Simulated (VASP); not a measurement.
# Co (P6/mmm) in VASP: a series of runs

Co is run at these levels: RPBE; tasks: single point.

Program: VASP 6.6.1. These are calculated values, not measurements. Logs are shortened: lines on timing, memory, paths and dates and some standing lists are left out, and cuts for length are marked.

### 1 The cell of the first run

It takes space group P6/mmm (No. 191, hexagonal). Conventional cell: a = 3.888 Å, b = 3.888 Å, c = 2.384 Å, α = 90.00°, β = 90.00°, γ = 120.00°. Co (site symmetry 6/mmm) has 14 Co at 2.38 to 2.54 Å within 3.1 Å. Within 3.0 Å of Co (site symmetry -6m2) lie 11 Co at 2.24 to 2.54 Å.

### 2 Single point, RPBE (volume scaled by 0.96)

The input, INCAR:

```
PREC = Accurate
ENCUT = 520
EDIFF = 1E-7
ISMEAR = -1
SIGMA = 0.1
LREAL = False
LASPH = True
NELM = 80
ALGO = Normal
ISIF = 2
LWAVE = False
LCHARG = False
GGA = RP
NBANDS = 20
```

The input, KPOINTS:

```
Automatic mesh
0
Gamma
  12 12 17
```

The input, POSCAR:

```
Co
1.0
    3.8875962444      0.0000000000      0.0000000000
   -1.9437981222      3.3667571073      0.0000000000
    0.0000000000      0.0000000000      2.3840506885
Co
3
Direct
    0.0000000000      0.0000000000      0.0000000000
    0.3333333333      0.6666666667      0.5000000000
    0.6666666667      0.3333333333      0.5000000000
```

Potentials or basis: VASP PAW PBE potentials, release 64 (Co).

Run with:

```console
cat potpaw_PBE.64/Co/POTCAR > POTCAR
mpirun -np 1 vasp_std > vasp.out
```

OUTCAR:

```text
PREC = Accurate
   ENCUT = 520
   EDIFF = 1E-7
   ISMEAR = -1
   LREAL = False
   LASPH = True
   NELM = 80
   ISIF = 2
   GGA = RP

 ion  position               nearest neighbor table
   1  0.000  0.000  0.000-   2 2.54   3 2.54   2 2.54   3 2.54   2 2.54   2 2.54   3 2.54   3 2.54
                             3 2.54   3 2.54   2 2.54   2 2.54
   2  0.333  0.667  0.500-   3 2.24   3 2.24   3 2.24   1 2.54   1 2.54   1 2.54   1 2.54   1 2.54
                             1 2.54
   3  0.667  0.333  0.500-   2 2.24   2 2.24   2 2.24   1 2.54   1 2.54   1 2.54   1 2.54   1 2.54
                             1 2.54

  LATTYP: Found a hexagonal cell.
 ALAT       =     3.8875962444
 C/A-ratio  =     0.6132454449

  Lattice vectors:

 A1 = (   3.8875962444,   0.0000000000,   0.0000000000)
 A2 = (  -1.9437981222,   3.3667571073,   0.0000000000)
 A3 = (   0.0000000000,   0.0000000000,   2.3840506885)

Analysis of symmetry for initial positions (statically):
=====================================================================
 Subroutine PRICEL returns:
 Original cell was already a primitive cell.

 Routine SETGRP: Setting up the symmetry group for a
 hexagonal supercell.

 Subroutine GETGRP returns: Found 24 space group operations
 (whereof 24 operations were pure point group operations)
 out of a pool of 24 trial point group operations.

The static configuration has the point symmetry D_6h.

Analysis of symmetry for dynamics (positions and initial velocities):
=====================================================================
 Subroutine PRICEL returns:
 Original cell was already a primitive cell.

 Routine SETGRP: Setting up the symmetry group for a
 hexagonal supercell.

 Subroutine GETGRP returns: Found 24 space group operations
 (whereof 24 operations were pure point group operations)
 out of a pool of 24 trial point group operations.

The dynamic configuration has the point symmetry D_6h.

 Subroutine INISYM returns: Found 24 space group operations
 (whereof 24 operations are pure point group operations),
 and found     1 'primitive' translations

----------------------------------------------------------------------------------------

                                     Primitive cell

  volume of cell :      31.2039

  direct lattice vectors                    reciprocal lattice vectors
     3.887596244  0.000000000  0.000000000     0.257228358  0.148510862  0.000000000
    -1.943798122  3.366757107  0.000000000     0.000000000  0.297021724  0.000000000
     0.000000000  0.000000000  2.384050688     0.000000000  0.000000000  0.419454169

  length of vectors
     3.887596244  3.887596244  2.384050688     0.297021724  0.297021724  0.419454169

  position of ions in fractional coordinates (direct lattice)
     0.000000000  0.000000000  0.000000000
     0.333333333  0.666666667  0.500000000
     0.666666667  0.333333333  0.500000000

  ion indices of the primitive-cell ions
   primitive index   ion index
                 1           1
                 2           2
                 3           3

----------------------------------------------------------------------------------------

 KPOINTS: Automatic mesh

Automatic generation of k-mesh.
 Grid dimensions read from file:
 generate k-points for:   12   12   17

 Generating k-lattice:

  Cartesian coordinates                     Fractional coordinates (reciprocal lattice)
     0.021435697  0.012375905  0.000000000     0.083333333  0.000000000  0.000000000
     0.000000000  0.024751810  0.000000000     0.000000000  0.083333333  0.000000000
     0.000000000  0.000000000  0.024673775     0.000000000  0.000000000  0.058823529

  Length of vectors
     0.024751810  0.024751810  0.024673775

  Shift w.r.t. Gamma in fractional coordinates (k-lattice)
     0.000000000  0.000000000  0.000000000

 Subroutine IBZKPT returns following result:
 ===========================================

 Found    171 irreducible k-points:

 Following reciprocal coordinates:
            Coordinates               Weight
  0.000000  0.000000  0.000000      1.000000
  0.083333  0.000000  0.000000      6.000000
  0.166667  0.000000  0.000000      6.000000
  0.250000  0.000000  0.000000      6.000000
  0.333333  0.000000  0.000000      6.000000
  0.416667  0.000000  0.000000      6.000000
[... 16 lines left out ...]
  0.250000  0.000000  0.058824     12.000000
  0.333333  0.000000  0.058824     12.000000
 [... further k-points ...]
   k-points           NKPTS =    171   k-points in BZ     NKDIM =    171   number of bands    NBANDS=     20
   number of dos      NEDOS =    301   number of ions     NIONS =      3
   total plane-waves  NPLWV =  16200
   dimension x,y,z NGX =    30 NGY =   30 NGZ =   18
   dimension x,y,z NGXF=    60 NGYF=   60 NGZF=   36
   ions per type =               3
   NGX,Y,Z   is equivalent  to a cutoff of  12.83, 12.83, 12.55 a.u.
   NGXF,Y,Z  is equivalent  to a cutoff of  25.66, 25.66, 25.10 a.u.
 SYSTEM =  unknown system
   PREC   = accura    normal or accurate (medium, high low for compatibility)
   ISTART =      0    job   : 0-new  1-cont  2-samecut
   ICHARG =      2    charge: 1-file 2-atom 10-const
   ISPIN  =      1    spin polarized calculation?
   LNONCOLLINEAR =      F non collinear calculations
   LSORBIT =      F    spin-orbit coupling
   LASPH  =      T    aspherical Exc in radial PAW
   ENCUT  =  520.0 eV  38.22 Ry    6.18 a.u.   7.23  7.23  4.43*2*pi/ulx,y,z
   NELM   =     80;   NELMIN=  2; NELMDL= -5     # of ELM steps
   EDIFF  = 0.1E-06   stopping-criterion for ELM
   LREAL  =      F    real-space projection
   EDIFFG = 0.1E-05   stopping-criterion for IOM
   NSW    =      0    number of steps for IOM
   IBRION =     -1    ionic relax: 0-MD 1-quasi-New 2-CG
   NFREE  =      0    steps in history (QN), initial steepest desc. (CG)
   ISIF   =      2    stress and relaxation
   ISYM   =      2    0-nonsym 1-usesym 2-fastsym
   POTIM  = 0.5000    time-step for ionic-motion
   TEBEG  =    0.0;   TEEND  =   0.0 temperature during run
   PSTRESS=    0.0 pullay stress
   NELECT =      27.0000    total number of electrons
   NUPDOWN=      -1.0000    fix difference up-down
   EMIN   =  10.00;   EMAX   =-10.00  energy-range for DOS
   EFERMI =   0.00;   METHOD = LEGACY
   ISMEAR =    -1;   SIGMA  =   0.10  broadening in eV -4-tet -1-fermi 0-gaus
   EFERMI_NEDOS =   21; number of points for ismear=-14 and -15
   IALGO  =     38    algorithm
   IMIX   =      4    mixing-type and parameters
     AMIX     =   0.40;   BMIX     =  1.00
     AMIX_MAG =   1.60;   BMIX_MAG =  1.00
  volume/ion in A,a.u.               =      10.40        70.19
  Fermi-wavevector in a.u.,A,eV,Ry     =   1.560007  2.947986 33.111445  2.433623
  Thomas-Fermi vector in A             =   2.663282
   LORBIT       =      0    0 simple, 1 ext, 2 COOP (PROOUT), +10 PAW based schemes
   GGA     = RP    functional components
   LHFCALC =     F    Hartree Fock is set to
   AEXX    =    0.0000 exact exchange contribution
   IVDW    =     0    specifies the selected vdW correction
   LEPSILON=     F    determine dielectric tensor
   LRPA    =     F    only Hartree local field effects (RPA)
 non-spin polarized calculation
  energy-cutoff  :      520.00
  volume of cell :       31.20
 maximum number of plane-waves:       903
 NGX is ok and might be reduce to    30
   NGX = 15   NGY = 15   NGZ =  9

 number of electron      26.9999982 magnetization

 Free energy of the ion-electron system (eV)
  ---------------------------------------------------
  ext. energy  EPLUGINS =         0.00000000
  ---------------------------------------------------
  free energy    TOTEN  =       -18.48284094 eV

  energy without entropy =      -18.18607716  energy(sigma->0) =      -18.33445905

 E-fermi :  10.9274     XC(G=0): -13.5526

 val. band max:       10.9248477131   @ k =   0.4167   0.0833   0.0588
 cond. band min:      10.9282548191   @ k =   0.4167   0.0000   0.1176
 fundamental gap:      0.0034071060
 Fermi energy:        10.9274376414

 k-point     1 :       0.0000    0.0000    0.0000
  band No.  band energies     occupation
      1       1.8539      2.00000
      2       6.7013      2.00000
      3       7.9975      2.00000
      4       7.9975      2.00000
      5       8.0111      2.00000
      6       8.0111      2.00000
[... 12 lines left out ...]
     19      18.0370      0.00000
     20      18.0370      0.00000

 k-point     2 :       0.0833    0.0000    0.0000
  band No.  band energies     occupation
      1       1.9553      2.00000
      2       6.7130      2.00000
      3       7.6776      2.00000
      4       7.8124      2.00000
      5       8.0708      2.00000
      6       8.2977      2.00000
[... 12 lines left out ...]
     19      18.8706      0.00000
     20      19.4301      0.00000

 k-point     3 :       0.1667    0.0000    0.0000
  band No.  band energies     occupation
      1       2.2554      2.00000
      2       6.7050      2.00000
      3       7.3276      2.00000
      4       7.7160      2.00000
      5       7.8575      2.00000
      6       8.5445      2.00000
[... 12 lines left out ...]
     19      18.9213      0.00000
     20      20.9108      0.00000

 k-point     4 :       0.2500    0.0000    0.0000
  band No.  band energies     occupation
      1       2.7417      2.00000
      2       6.5437      2.00000
      3       7.0766      2.00000
      4       7.5984      2.00000
      5       7.7034      2.00000
      6       8.5002      2.00000
[... 12 lines left out ...]
     19      18.8324      0.00000
     20      22.4686      0.00000

 k-point     5 :       0.3333    0.0000    0.0000
  band No.  band energies     occupation
      1       3.3910      2.00000
      2       6.2593      2.00000
      3       6.6592      2.00000
      4       7.5864      2.00000
      5       7.7555      2.00000
      6       8.3767      2.00000
[... 12 lines left out ...]
     19      18.7627      0.00000
     20      24.1018      0.00000

 k-point     6 :       0.4167    0.0000    0.0000
  band No.  band energies     occupation
      1       4.1646      2.00000
      2       5.7973      2.00000
      3       6.2231      2.00000
      4       7.7597      2.00000
      5       7.8358      2.00000
      6       8.1965      2.00000
[... 12 lines left out ...]
     19      18.7251      0.00000
     20      25.8061      0.00000

 k-point     7 :       0.5000    0.0000    0.0000
  band No.  band energies     occupation
      1       4.9324      2.00000
      2       5.0809      2.00000
      3       6.1171      2.00000
      4       7.8787      2.00000
      5       7.9694      2.00000
      6       7.9919      2.00000
[... 12 lines left out ...]
     19      18.7136      0.00000
     20      27.4786      0.00000
[... 277 lines left out ...]
 k-point    20 :       0.0000    0.0000    0.0588
  band No.  band energies     occupation
      1       1.9539      2.00000
      2       6.7622      2.00000
      3       7.9526      2.00000
      4       7.9526      2.00000
      5       7.9726      2.00000
      6       7.9726      2.00000
[... 12 lines left out ...]
     19      18.1289      0.00000
     20      18.1289      0.00000

 k-point    21 :       0.0833    0.0000    0.0588
  band No.  band energies     occupation
      1       2.0547      2.00000
      2       6.7757      2.00000
      3       7.6589      2.00000
      4       7.7846      2.00000
      5       8.0408      2.00000
      6       8.2360      2.00000
[... 12 lines left out ...]
     19      18.9380      0.00000
     20      19.5229      0.00000

 k-point    22 :       0.1667    0.0000    0.0588
  band No.  band energies     occupation
      1       2.3531      2.00000
      2       6.7713      2.00000
      3       7.3330      2.00000
      4       7.6983      2.00000
      5       7.8486      2.00000
      6       8.5957      2.00000
[... 12 lines left out ...]
     19      18.9575      0.00000
     20      20.9981      0.00000

 k-point    23 :       0.2500    0.0000    0.0588
  band No.  band energies     occupation
      1       2.8364      2.00000
      2       6.6045      2.00000
      3       7.1167      2.00000
      4       7.5934      2.00000
      5       7.6931      2.00000
      6       8.5503      2.00000
[... 12 lines left out ...]
     19      18.8546      0.00000
     20      22.5522      0.00000

 k-point    24 :       0.3333    0.0000    0.0588
  band No.  band energies     occupation
      1       3.4813      2.00000
      2       6.3208      2.00000
      3       6.7099      2.00000
      4       7.5976      2.00000
      5       7.7499      2.00000
      6       8.4237      2.00000
[... 12 lines left out ...]
     19      18.7779      0.00000
     20      24.1830      0.00000

 [... further k-points ...]

------------------------ aborting loop because EDIFF is reached ----------------------------------------

  FORCE on cell =-STRESS in cart. coord.  units (eV):
  Direction    XX          YY          ZZ          XY          YZ          ZX
  --------------------------------------------------------------------------------------
  -------------------------------------------------------------------------------------
  Total        1.7962187      1.7962187      1.7208671      0.0000000      0.0000000      0.0000000
  in kB       92.2276985     92.2276985     88.3587345      0.0000000      0.0000000      0.0000000
  external PRESSURE =      90.9380438 kB  Pullay stress =       0.0000000 kB

 VOLUME and BASIS-vectors are now :
 -----------------------------------------------------------------------------
  energy-cutoff  :      520.00
  volume of cell :       31.20
      direct lattice vectors                 reciprocal lattice vectors
     3.887596244  0.000000000  0.000000000     0.257228358  0.148510862  0.000000000
    -1.943798122  3.366757107  0.000000000     0.000000000  0.297021724  0.000000000
     0.000000000  0.000000000  2.384050688     0.000000000  0.000000000  0.419454169

 POSITION                                       TOTAL-FORCE (eV/Angst)
 -----------------------------------------------------------------------------------
      0.00000      0.00000      0.00000        -0.000000      0.000000      0.000000
     -0.00000      2.24450      1.19203        -0.000000      0.000000      0.000000
      1.94380      1.12225      1.19203         0.000000      0.000000      0.000000
 -----------------------------------------------------------------------------------
    total drift:                               -0.000000      0.000000      0.000000

  FREE ENERGIE OF THE ION-ELECTRON SYSTEM (eV)
  ---------------------------------------------------
  free  energy   TOTEN  =       -18.4828409378 eV

  energy  without entropy=      -18.1860771584  energy(sigma->0) =      -18.33445905
```

Run time: 51 s. Hardware: 1 thread of Intel Xeon 6975P-C (Granite Rapids), shared host; peak memory 0.2 GiB.

Results:

```yaml
Free_energy: -18.4828 eV
Pressure: 9.1 GPa
```

Caveat: the cell differs from its parent crystal (volume scaled by 0.96); the PAW data sets were made with another functional, which shifts forces and pressure a little; the run has no spin polarisation. Spin polarisation is off, so any magnetic state and its effect on volume and gap are missing.

### 3 Single point, RPBE

This run uses another cell than the first one, of 10.83 Å³/atom, 1.042 times its volume.

The input, INCAR:

```
SYSTEM = Co
  PREC = Accurate
  ENCUT = 520
  EDIFF = 1E-6
  ISMEAR = -1
  SIGMA = 0.1
  LREAL = .False.
  LASPH = .True.
  NELM = 100
  ALGO = Normal
  ISIF = 2
  LWAVE = .False.
  LCHARG = .True.
  GGA = RP
  LELF = .True.
  LVHAR = .True.
  NBANDS = 20
```

The input, KPOINTS:

```
regular mesh
0
Gamma
  12 12 17
  0 0 0
```

The input, POSCAR:

```
Co
1.0
    3.9408576060      0.0000000000      0.0000000000
   -1.9704288030      3.4128827994      0.0000000000
    0.0000000000      0.0000000000      2.4167129758
Co
3
Direct
    0.0000000000      0.0000000000      0.0000000000
    0.3333333333      0.6666666667      0.5000000000
    0.6666666667      0.3333333333      0.5000000000
```

Potentials or basis: VASP PAW PBE potentials, release 64 (Co).

Run with:

```console
cat potpaw_PBE.64/Co/POTCAR > POTCAR
mpirun -np 1 vasp_std > vasp.out
```

It took 46 s on 1 thread of Intel Xeon 6975P-C (Granite Rapids), shared host; peak memory 0.21 GiB.

The run converged. Its results:

- Free energy: -18.5160 eV
- Pressure: -0.3 GPa

Stress tensor (GPa, compression positive):
```
-0.41  0.00  0.00
 0.00 -0.41  0.00
 0.00  0.00 -0.21
```

Levels at points of the mesh, in eV from the Fermi level:
| k point | band 10 | band 11 | band 12 | band 13 | band 14 | band 15 | band 16 | band 17 | band 18 | band 19 |
| --- | --- | --- | --- | --- | --- | --- | --- | --- | --- | --- |
| (0.00, 0.00, 0.00) | -1.46 | -0.92 | -0.92 | -0.89 | -0.89 | 0.42 | 0.42 | 6.87 | 6.87 | 6.88 |
| (0.50, 0.00, 0.00) | -0.81 | -0.78 | -0.16 | 0.05 | 0.07 | 0.10 | 0.21 | 0.36 | 0.44 | 7.44 |

Caveat: the PAW data sets were made with another functional, which shifts forces and pressure a little; the run has no spin polarisation. Spin polarisation is off, so any magnetic state and its effect on volume and gap are missing.

### 4 Single point, RPBE (volume scaled by 1.04)

The input, INCAR:

```
SYSTEM = Co
PREC     = Accurate       ! precision mode
ENCUT    = 520            ! plane-wave cutoff, eV
EDIFF    = 1E-6           ! SCF threshold, eV
ISMEAR   = -1             ! smearing method
SIGMA    = 0.1            ! smearing width, eV
LREAL    = .False.        ! projectors in reciprocal space
LASPH    = .True.         ! aspherical terms in the spheres
NELM     = 100            ! most SCF steps
ALGO     = Normal         ! electronic algorithm
ISIF     = 2              ! what is computed and relaxed
LWAVE    = .False.        ! write WAVECAR
LCHARG   = .False.        ! write CHGCAR
GGA      = RP             ! functional
NBANDS   = 20             ! bands
```

KPOINTS is that of step 3.

The input, POSCAR:

```
Co
1.0
    3.9927169426      0.0000000000      0.0000000000
   -1.9963584713      3.4577943024      0.0000000000
    0.0000000000      0.0000000000      2.4485154778
Co
3
Direct
    0.0000000000      0.0000000000      0.0000000000
    0.3333333333      0.6666666667      0.5000000000
    0.6666666667      0.3333333333      0.5000000000
```

Run with:

```console
cat potpaw_PBE.64/Co/POTCAR > POTCAR
mpirun -np 1 vasp_std > vasp.out
```

Run time: 45 s. Hardware: 1 thread of Intel Xeon 6975P-C (Granite Rapids), shared host; peak memory 0.21 GiB.

The run converged. Its results:

```
Free energy : -18.4798 eV
Pressure    : -8.0 GPa
```

Stress tensor (GPa, compression positive):
```
-8.19  0.00  0.00
 0.00 -8.19  0.00
 0.00  0.00 -7.52
```

Levels at points of the mesh, in eV from the Fermi level:
| k point | band 11 | band 12 | band 13 | band 14 | band 15 | band 16 | band 17 | band 18 |
| --- | --- | --- | --- | --- | --- | --- | --- | --- |
| (0.00, 0.00, 0.00) | -0.87 | -0.87 | -0.83 | -0.83 | 0.40 | 0.40 | 6.66 | 6.66 |
| (0.50, 0.00, 0.00) | -0.74 | -0.15 | 0.05 | 0.07 | 0.09 | 0.20 | 0.40 | 0.42 |

Caveat: the cell differs from its parent crystal (volume scaled by 1.04); the PAW data sets were made with another functional, which shifts forces and pressure a little; the run has no spin polarisation. Spin polarisation is off, so any magnetic state and its effect on volume and gap are missing.

### 5 Summary

| cell | gap on the mesh (eV) | pressure (GPa) |
| --- | --- | --- |
| a = 3.888, b = 3.888, c = 2.384 Å, angles 90.0, 90.0, 120.0°, 3 atoms | none | 9.1 |
| a = 3.941, b = 3.941, c = 2.417 Å, angles 90.0, 90.0, 120.0°, 3 atoms | none | -0.3 |
| a = 3.993, b = 3.993, c = 2.449 Å, angles 90.0, 90.0, 120.0°, 3 atoms | none | -8.0 |

Alike in all rows: task single point; level RPBE; potentials or basis VASP PAW PBE potentials, release 64 (Co); no spin polarisation; k mesh 12 × 12 × 17; cutoff (eV) 520; smearing fermi-dirac 0.1 eV.

Caveats: the PAW data sets were made with another functional, which shifts forces and pressure a little; the run has no spin polarisation.

Total energies depend on the potentials used, so only differences within one code and one set of settings carry meaning.
